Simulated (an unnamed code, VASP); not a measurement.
# TaN: VASP beside the unnamed code

```
Ta N
1.0
     5.14984    0.00000    0.00000
    -2.57492    4.45989    0.00000
     0.00000    0.00000    2.87424
Ta N
3 3
Direct
  0.33333 0.66667 0.50000
  0.66667 0.33333 0.50000
  0.00000 0.00000 0.00000
  0.39342 0.00000 0.00000
  0.60658 0.60658 0.00000
  0.00000 0.39342 0.00000
```

Alike in both runs: functional LDA; k mesh 7 × 7 × 11; occupations fermi-dirac, width 0.1 eV; no spin polarisation.

The unnamed code relaxed the structure, and its values are those at the end. VASP's run is a single point on that final structure, the one shown.

|  | VASP | unnamed code |
| --- | --- | --- |
| version | VASP 6.6.1 | unnamed code |
| potentials or method | VASP PAW LDA potentials, release 64 (Ta_pv, N), cutoff 520 eV | PAW plane waves |
| valence electrons in the cell | 48 | 54 |

|  | VASP | unnamed code | unnamed code less VASP |
| --- | --- | --- | --- |
| gap on the k mesh at the Fermi level (eV) | none | none | - |
| pressure (GPa) | 1.9 | 0.0 | -1.95 |
| rms of the force components (eV/Å) | 0.006 | 0.000 | -0.0056 |

LDA's correlation is that of Perdew and Zunger in VASP and of Perdew and Wang (1992) in the unnamed code. A gap of «none» marks a metal or a gap that the smearing closes. VASP's potentials hold 48 valence electrons a cell and the unnamed code's 54, so a difference there can come from the potentials and not from the codes.

Spin-orbit coupling is off throughout.

How long it took:

- unnamed code: 38 s of wall time on 2 threads of an Intel Xeon Platinum 8375C (Ice Lake), started by `dft run input.yaml --threads 2 --pin off --max-ram 5632MiB --backend cpu --events-out ev --progress --plain --runs-dir out`.

Each run was timed once on a host shared with other jobs, which can slow it. The unnamed code's time covers its whole relaxation, of 9 steps. The unnamed code was a development build.
